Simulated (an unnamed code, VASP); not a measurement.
## One calculation of Rb, two programs

```xyz
1
Lattice="-2.6405 2.6405 3.1687 2.6405 -2.6405 3.1687 2.6405 2.6405 -3.1687" Properties=species:S:1:pos:R:3 pbc="T T T"
Rb    0.0000    0.0000    0.0000
```

Alike in both runs: task single point; functional PBEsol; k mesh 14 × 14 × 14; occupations gaussian, width 0.15 eV; no spin polarisation.

|  | VASP | unnamed code |
| --- | --- | --- |
| version | VASP 6.6.1 | unnamed code |
| potentials or method | VASP PAW PBE potentials, release 64 (Rb_sv) | scalar-relativistic, plane waves, PAW |
| plane-wave cutoff (eV) | 520 | 420 |
| valence electrons in the cell | 9 | 9 |

```csv
,VASP,unnamed code,unnamed code less VASP
gap on the k mesh at the Fermi level (eV),none,none,-
pressure (GPa),-0.1,-0.1,0.00
```

VASP's potentials were made for PBE, not for PBEsol. A gap of «none» marks a metal or a gap that the smearing closes. The functional is the same, so the differences come from potentials, cutoffs and numerics.
